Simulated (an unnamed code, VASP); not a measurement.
## One calculation of Co2HgSe2, two programs

```
CELL_PARAMETERS angstrom
0.00000 3.74405 0.00000
3.74405 0.00000 0.00000
1.87203 1.87203 -6.56685
ATOMIC_POSITIONS crystal
Hg 0.00000 0.00000 0.00000
Se 0.35370 0.35370 0.29260
Se 0.64630 0.64630 0.70740
Co 0.75000 0.25000 0.50000
Co 0.25000 0.75000 0.50000
```

Alike in both runs: task relaxation of cell and atoms; functional PBE; k mesh 5 × 5 × 5; occupations fermi-dirac, width 0.0167 eV; no spin polarisation.

```csv
,VASP,unnamed code
version,VASP 6.6.1,unnamed code
potentials or method,"VASP PAW PBE potentials, release 64 (Hg, Se, Co), cutoff 600 eV",PAW plane waves
valence electrons in the cell,42,86
```

```csv
,VASP,unnamed code,unnamed code less VASP
"gap on the k mesh at the Fermi level, each at its own relaxed structure (eV)",none,none,-
relaxed volume (Å³/atom),22.87,23.28,+0.415
relaxed length of the cell vector where the two differ most in proportion (Å),9.020,9.171,+0.1507
```

A gap of «none» marks a metal or a gap that the smearing closes. VASP's potentials hold 42 valence electrons a cell and the unnamed code's 86, so a difference there can come from the potentials and not from the codes.

Neither program's run includes spin-orbit coupling. Noted on VASP's run: the volume moved by over 15 %.

Run times:

|  | VASP | unnamed code |
| --- | --- | --- |
| wall time | not given | 141 s |
| run on | 1 core | 1 thread |
| processor | Intel Xeon 6975P-C (Granite Rapids) | Arm Neoverse V2 |
| launch command | `mpirun -np 1 vasp_std > vasp.out` | `dft run input.yaml --threads 1 --pin off --max-ram 2560MiB --backend cpu --events-out ev --progress --plain --runs-dir out` |

Each time is that of a single run on a shared host, so it is rough. The unnamed code's time covers its whole relaxation, of 15 steps. The unnamed code was a development build.
